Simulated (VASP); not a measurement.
# Zr2O3 (Pn-3m) in VASP: notebook

Zr2O3 is run at these levels: PBE; tasks: single point.

All numbers are computed with VASP 6.6.1; they aren't measurements. Logs are shortened: lines on timing, memory, paths and dates and some standing lists are left out, and cuts for length are marked.

**1. The cell of the first run**

The structure is cubic, space group Pn-3m (No. 224). Conventional cell: a = 5.103 Å, b = 5.103 Å, c = 5.103 Å, α = 90.00°, β = 90.00°, γ = 90.00°. Zr (site symmetry -3m) has 6 O at 2.21 Å within 2.9 Å. Within 2.9 Å of O (site symmetry -42m) lie 4 Zr at 2.21 Å and 4 O at 2.55 Å.

**2. Single point, PBE**

Input file INCAR:

```
SYSTEM = Zr2O3
PREC = Accurate ; ENCUT = 520
EDIFF = 1E-6 ; ISMEAR = -1
SIGMA = 0.06122561905347299 ; LREAL = .FALSE.
LASPH = .TRUE. ; NELM = 60
ALGO = Normal ; ISIF = 2
LWAVE = .FALSE. ; LCHARG = .FALSE.
GGA = PE ; NBANDS = 53
```

Input file KPOINTS:

```
regular mesh
0
G
  11 11 11
  0 0 0
```

Input file POSCAR:

```
Zr2O3
1.0
    5.1030014553      0.0000000000      0.0000000000
    0.0000000000      5.1030014553      0.0000000000
    0.0000000000      0.0000000000      5.1030014553
Zr O
4 6
Direct
    0.2500000000      0.2500000000      0.2500000000
    0.7500000000      0.7500000000      0.2500000000
    0.7500000000      0.2500000000      0.7500000000
    0.2500000000      0.7500000000      0.7500000000
    0.5000000000      0.0000000000      0.0000000000
    0.0000000000      0.5000000000      0.0000000000
    0.0000000000      0.0000000000      0.5000000000
    0.5000000000      0.5000000000      0.0000000000
    0.5000000000      0.0000000000      0.5000000000
    0.0000000000      0.5000000000      0.5000000000
```

Potentials or basis: VASP PAW PBE potentials, release 64 (Zr_sv, O).

Command:

```
cat potpaw_PBE.64/Zr_sv/POTCAR potpaw_PBE.64/O/POTCAR > POTCAR
mpirun -np 1 vasp_std > vasp.out
```

OUTCAR:

```text
SYSTEM = Zr2O3
   PREC = Accurate
   ENCUT = 520
   EDIFF = 1E-6
   ISMEAR = -1
   LREAL = .FALSE.
   LASPH = .TRUE.
   NELM = 60
   ISIF = 2
   GGA = PE

 ion  position               nearest neighbor table
   1  0.250  0.250  0.250-   5 2.21   6 2.21   7 2.21   8 2.21   9 2.21  10 2.21   2 3.61   3 3.61
                             4 3.61   3 3.61   4 3.61   2 3.61   4 3.61   4 3.61   2 3.61   3 3.61
   2  0.750  0.750  0.250-   5 2.21   6 2.21   7 2.21   8 2.21   9 2.21  10 2.21   1 3.61   3 3.61
                             4 3.61   3 3.61   4 3.61   1 3.61   3 3.61   3 3.61   1 3.61   4 3.61
   3  0.750  0.250  0.750-   5 2.21   6 2.21   7 2.21   8 2.21   9 2.21  10 2.21   1 3.61   2 3.61
                             4 3.61   1 3.61   2 3.61   2 3.61   4 3.61   2 3.61   1 3.61   4 3.61
   4  0.250  0.750  0.750-   5 2.21   6 2.21   7 2.21   8 2.21   9 2.21  10 2.21   1 3.61   2 3.61
                             3 3.61   1 3.61   2 3.61   1 3.61   3 3.61   1 3.61   2 3.61   3 3.61
   5  0.500  0.000  0.000-   1 2.21   2 2.21   3 2.21   4 2.21
   6  0.000  0.500  0.000-   1 2.21   2 2.21   3 2.21   4 2.21
   7  0.000  0.000  0.500-   1 2.21   2 2.21   3 2.21   4 2.21
   8  0.500  0.500  0.000-   1 2.21   2 2.21   3 2.21   4 2.21
   9  0.500  0.000  0.500-   1 2.21   2 2.21   3 2.21   4 2.21
  10  0.000  0.500  0.500-   1 2.21   2 2.21   3 2.21   4 2.21

  LATTYP: Found a simple cubic cell.
 ALAT       =     5.1030014553

  Lattice vectors:

 A1 = (   5.1030014553,   0.0000000000,   0.0000000000)
 A2 = (   0.0000000000,   5.1030014553,   0.0000000000)
 A3 = (   0.0000000000,   0.0000000000,   5.1030014553)

Analysis of symmetry for initial positions (statically):
=====================================================================
 Subroutine PRICEL returns:
 Original cell was already a primitive cell.

 Routine SETGRP: Setting up the symmetry group for a
 simple cubic supercell.

 Subroutine GETGRP returns: Found 48 space group operations
 (whereof 24 operations were pure point group operations)
 out of a pool of 48 trial point group operations.

The static configuration has the point symmetry T_d .
 The point group associated with its full space group is O_h .

Analysis of symmetry for dynamics (positions and initial velocities):
=====================================================================
 Subroutine PRICEL returns:
 Original cell was already a primitive cell.

 Routine SETGRP: Setting up the symmetry group for a
 simple cubic supercell.

 Subroutine GETGRP returns: Found 48 space group operations
 (whereof 24 operations were pure point group operations)
 out of a pool of 48 trial point group operations.

The dynamic configuration has the point symmetry T_d .
 The point group associated with its full space group is O_h .

 Subroutine INISYM returns: Found 48 space group operations
 (whereof 24 operations are pure point group operations),
 and found     1 'primitive' translations

----------------------------------------------------------------------------------------

                                     Primitive cell

  volume of cell :     132.8853

  direct lattice vectors                    reciprocal lattice vectors
     5.103001455  0.000000000  0.000000000     0.195963103  0.000000000  0.000000000
     0.000000000  5.103001455  0.000000000     0.000000000  0.195963103  0.000000000
     0.000000000  0.000000000  5.103001455     0.000000000  0.000000000  0.195963103

  length of vectors
     5.103001455  5.103001455  5.103001455     0.195963103  0.195963103  0.195963103

  position of ions in fractional coordinates (direct lattice)
     0.250000000  0.250000000  0.250000000
     0.750000000  0.750000000  0.250000000
     0.750000000  0.250000000  0.750000000
     0.250000000  0.750000000  0.750000000
     0.500000000  0.000000000  0.000000000
     0.000000000  0.500000000  0.000000000
     0.000000000  0.000000000  0.500000000
     0.500000000  0.500000000  0.000000000
     0.500000000  0.000000000  0.500000000
     0.000000000  0.500000000  0.500000000

  ion indices of the primitive-cell ions
   primitive index   ion index
                 1           1
                 2           2
                 3           3
                 4           4
                 5           5
                 6           6
                 7           7
                 8           8
                 9           9
                10          10

----------------------------------------------------------------------------------------

 KPOINTS: regular mesh

Automatic generation of k-mesh.
 Grid dimensions read from file:
 generate k-points for:   11   11   11

 Generating k-lattice:

  Cartesian coordinates                     Fractional coordinates (reciprocal lattice)
     0.017814828  0.000000000  0.000000000     0.090909091  0.000000000  0.000000000
     0.000000000  0.017814828  0.000000000     0.000000000  0.090909091  0.000000000
     0.000000000  0.000000000  0.017814828     0.000000000  0.000000000  0.090909091

  Length of vectors
     0.017814828  0.017814828  0.017814828

  Shift w.r.t. Gamma in fractional coordinates (k-lattice)
     0.000000000  0.000000000  0.000000000

 Subroutine IBZKPT returns following result:
 ===========================================

 Found     56 irreducible k-points:

 Following reciprocal coordinates:
            Coordinates               Weight
  0.000000  0.000000  0.000000      1.000000
  0.090909  0.000000  0.000000      6.000000
  0.181818  0.000000  0.000000      6.000000
  0.272727  0.000000  0.000000      6.000000
  0.363636  0.000000  0.000000      6.000000
  0.454545  0.000000  0.000000      6.000000
[... 16 lines left out ...]
  0.181818  0.090909  0.090909     24.000000
  0.272727  0.090909  0.090909     24.000000
 [... further k-points ...]
   k-points           NKPTS =     56   k-points in BZ     NKDIM =     56   number of bands    NBANDS=     53
   number of dos      NEDOS =    301   number of ions     NIONS =     10
   total plane-waves  NPLWV =  64000
   dimension x,y,z NGX =    40 NGY =   40 NGZ =   40
   dimension x,y,z NGXF=    80 NGYF=   80 NGZF=   80
   ions per type =               4   6
   NGX,Y,Z   is equivalent  to a cutoff of  13.03, 13.03, 13.03 a.u.
   NGXF,Y,Z  is equivalent  to a cutoff of  26.06, 26.06, 26.06 a.u.
 SYSTEM =  Zr2O3
   PREC   = accura    normal or accurate (medium, high low for compatibility)
   ISTART =      0    job   : 0-new  1-cont  2-samecut
   ICHARG =      2    charge: 1-file 2-atom 10-const
   ISPIN  =      1    spin polarized calculation?
   LNONCOLLINEAR =      F non collinear calculations
   LSORBIT =      F    spin-orbit coupling
   LASPH  =      T    aspherical Exc in radial PAW
   ENCUT  =  520.0 eV  38.22 Ry    6.18 a.u.   9.49  9.49  9.49*2*pi/ulx,y,z
   NELM   =     60;   NELMIN=  2; NELMDL= -5     # of ELM steps
   EDIFF  = 0.1E-05   stopping-criterion for ELM
   LREAL  =      F    real-space projection
   EDIFFG = 0.1E-04   stopping-criterion for IOM
   NSW    =      0    number of steps for IOM
   IBRION =     -1    ionic relax: 0-MD 1-quasi-New 2-CG
   NFREE  =      0    steps in history (QN), initial steepest desc. (CG)
   ISIF   =      2    stress and relaxation
   ISYM   =      2    0-nonsym 1-usesym 2-fastsym
   POTIM  = 0.5000    time-step for ionic-motion
   TEBEG  =    0.0;   TEEND  =   0.0 temperature during run
   PSTRESS=    0.0 pullay stress
   NELECT =      84.0000    total number of electrons
   NUPDOWN=      -1.0000    fix difference up-down
   EMIN   =  10.00;   EMAX   =-10.00  energy-range for DOS
   EFERMI =   0.00;   METHOD = LEGACY
   ISMEAR =    -1;   SIGMA  =   0.06  broadening in eV -4-tet -1-fermi 0-gaus
   EFERMI_NEDOS =   21; number of points for ismear=-14 and -15
   IALGO  =     38    algorithm
   IMIX   =      4    mixing-type and parameters
     AMIX     =   0.40;   BMIX     =  1.00
     AMIX_MAG =   1.60;   BMIX_MAG =  1.00
  volume/ion in A,a.u.               =      13.29        89.68
  Fermi-wavevector in a.u.,A,eV,Ry     =   1.404998  2.655060 26.858147  1.974018
  Thomas-Fermi vector in A             =   2.527503
   LORBIT       =      0    0 simple, 1 ext, 2 COOP (PROOUT), +10 PAW based schemes
   GGA     = PE    functional components
   LHFCALC =     F    Hartree Fock is set to
   AEXX    =    0.0000 exact exchange contribution
   IVDW    =     0    specifies the selected vdW correction
   LEPSILON=     F    determine dielectric tensor
   LRPA    =     F    only Hartree local field effects (RPA)
 non-spin polarized calculation
  energy-cutoff  :      520.00
  volume of cell :      132.89
 maximum number of plane-waves:      3695
 NGX is ok and might be reduce to    40
   NGX = 19   NGY = 19   NGZ = 19

 number of electron      84.0000043 magnetization

 Free energy of the ion-electron system (eV)
  ---------------------------------------------------
  ext. energy  EPLUGINS =         0.00000000
  ---------------------------------------------------
  free energy    TOTEN  =       -93.55523398 eV

  energy without entropy =      -93.53967875  energy(sigma->0) =      -93.54745636

 E-fermi :   9.2936     XC(G=0): -11.1941

 val. band max:        9.2920422974   @ k =   0.0909   0.0909   0.0909
 cond. band min:       9.3712648734   @ k =   0.1818   0.0000   0.0000
 fundamental gap:      0.0792225760
 Fermi energy:         9.2936419817

 k-point     1 :       0.0000    0.0000    0.0000
  band No.  band energies     occupation
      1     -41.5275      2.00000
      2     -41.4719      2.00000
      3     -41.4719      2.00000
      4     -41.4719      2.00000
      5     -20.1528      2.00000
      6     -20.1528      2.00000
[... 45 lines left out ...]
     52      11.9871      0.00000
     53      12.0322      0.00000

 k-point     2 :       0.0909    0.0000    0.0000
  band No.  band energies     occupation
      1     -41.5264      2.00000
      2     -41.4730      2.00000
      3     -41.4719      2.00000
      4     -41.4719      2.00000
      5     -20.1421      2.00000
      6     -20.1405      2.00000
[... 45 lines left out ...]
     52      11.9682      0.00000
     53      12.3214      0.00000

 k-point     3 :       0.1818    0.0000    0.0000
  band No.  band energies     occupation
      1     -41.5231      2.00000
      2     -41.4763      2.00000
      3     -41.4719      2.00000
      4     -41.4719      2.00000
      5     -20.1108      2.00000
      6     -20.1043      2.00000
[... 45 lines left out ...]
     52      11.8943      0.00000
     53      12.3355      0.00000
[... 1065 lines left out ...]
 k-point    23 :       0.1818    0.0909    0.0909
  band No.  band energies     occupation
      1     -41.5210      2.00000
      2     -41.4762      2.00000
      3     -41.4731      2.00000
      4     -41.4728      2.00000
      5     -20.0907      2.00000
      6     -20.0870      2.00000
[... 45 lines left out ...]
     52      11.8462      0.00000
     53      12.4649      0.00000

 k-point    24 :       0.2727    0.0909    0.0909
  band No.  band energies     occupation
      1     -41.5161      2.00000
      2     -41.4812      2.00000
      3     -41.4731      2.00000
      4     -41.4728      2.00000
      5     -20.0446      2.00000
      6     -20.0346      2.00000
[... 45 lines left out ...]
     52      11.7790      0.00000
     53      12.5259      0.00000

 [... further k-points ...]

------------------------ aborting loop because EDIFF is reached ----------------------------------------

  FORCE on cell =-STRESS in cart. coord.  units (eV):
  Direction    XX          YY          ZZ          XY          YZ          ZX
  --------------------------------------------------------------------------------------
  -------------------------------------------------------------------------------------
  Total       -2.9297119     -2.9297119     -2.9297119      0.0000000      0.0000000     -0.0000000
  in kB      -35.3230685    -35.3230685    -35.3230685      0.0000000      0.0000000     -0.0000000
  external PRESSURE =     -35.3230685 kB  Pullay stress =       0.0000000 kB

 VOLUME and BASIS-vectors are now :
 -----------------------------------------------------------------------------
  energy-cutoff  :      520.00
  volume of cell :      132.89
      direct lattice vectors                 reciprocal lattice vectors
     5.103001455  0.000000000  0.000000000     0.195963103  0.000000000  0.000000000
     0.000000000  5.103001455  0.000000000     0.000000000  0.195963103  0.000000000
     0.000000000  0.000000000  5.103001455     0.000000000  0.000000000  0.195963103

 POSITION                                       TOTAL-FORCE (eV/Angst)
 -----------------------------------------------------------------------------------
      1.27575      1.27575      1.27575        -0.000000      0.000000     -0.000000
      3.82725      3.82725      1.27575         0.000000      0.000000     -0.000000
      3.82725      1.27575      3.82725        -0.000000      0.000000      0.000000
      1.27575      3.82725      3.82725        -0.000000      0.000000      0.000000
      2.55150      0.00000      0.00000         0.000000     -0.000000      0.000000
      0.00000      2.55150      0.00000         0.000000     -0.000000      0.000000
      0.00000      0.00000      2.55150         0.000000     -0.000000     -0.000000
      2.55150      2.55150      0.00000         0.000000     -0.000000     -0.000000
      2.55150      0.00000      2.55150         0.000000     -0.000000     -0.000000
      0.00000      2.55150      2.55150         0.000000     -0.000000     -0.000000
 -----------------------------------------------------------------------------------
    total drift:                               -0.000000      0.000000     -0.000000

  FREE ENERGIE OF THE ION-ELECTRON SYSTEM (eV)
  ---------------------------------------------------
  free  energy   TOTEN  =       -93.5552339797 eV

  energy  without entropy=      -93.5396787466  energy(sigma->0) =      -93.54745636
```

It took 5.7 min on 1 thread of Intel Xeon Platinum 8488C (Sapphire Rapids), shared host; peak memory 0.42 GiB.

What came out:

| Quantity | Value |
| --- | --- |
| Free energy | -93.5552 eV |
| Pressure | -3.5 GPa |
| Band gap on the k mesh | zero (bands 42 and 43 overlap by 0.38 eV) |

Caveat: the cell stands under tension.

[end of part 1 of 2]

The gap in the log of VASP goes by the Fermi energy; the results here count the filled bands.